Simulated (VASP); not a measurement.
Input of a VASP 6.6.1 run:

INCAR

```
SYSTEM = CmC
PREC = Accurate
ENCUT = 1300
EDIFF = 1E-6
ISMEAR = 0
SIGMA = 0.05
LREAL = .False.
LASPH = .True.
NELM = 200
ALGO = Normal
ISIF = 2
LWAVE = .False.
LCHARG = .False.
ISPIN = 2
MAGMOM = 6 0
LORBIT = 11
LMAXMIX = 6
GGA = PE
NBANDS = 22
GGA_COMPAT = .False.
```

The input KPOINTS:

```
regular mesh
0
Gamma
  6 6 6
  0 0 0
```

The input POSCAR:

```
CmC
1.0
    3.6194845531      0.0000000000      0.0000000000
   -1.8097422766      3.1345655716      0.0000000000
    0.0000000000      0.0000000000      3.5324375997
Cm C
1 1
Direct
    0.0000000000      0.0000000000      0.0000000000
    0.6666666667      0.3333333333      0.5000000000
```

Potentials or basis: VASP PAW PBE potentials, release 64 (Cm, C_h).

Command:

```sh
$ cat potpaw_PBE.64/Cm/POTCAR potpaw_PBE.64/C_h/POTCAR > POTCAR
$ mpirun -np 1 vasp_std > vasp.out
```

Task: Estimate the net moment.

Result: 6.02 μB per cell.

Task: Predict the pressure.

Result: -14.2 GPa.

Task: Predict the site moments.

Result: Cm +6.54; C -0.28 μB.

Stress tensor (GPa, compression positive):
```
-10.38   0.00   0.00
  0.00 -10.38   0.00
  0.00   0.00 -21.97
```

Caveat: the magnetic or orbital state may not be the lowest; the stress differs along the axes, from -22 to -10 GPa.

Run time: the PBE single point behind this (2 atoms in its input) needed 5.1 min (wall time) on one MPI rank of Intel Xeon Platinum 8259CL (Skylake/Cascade Lake). The host was shared with other jobs, which can slow a run.
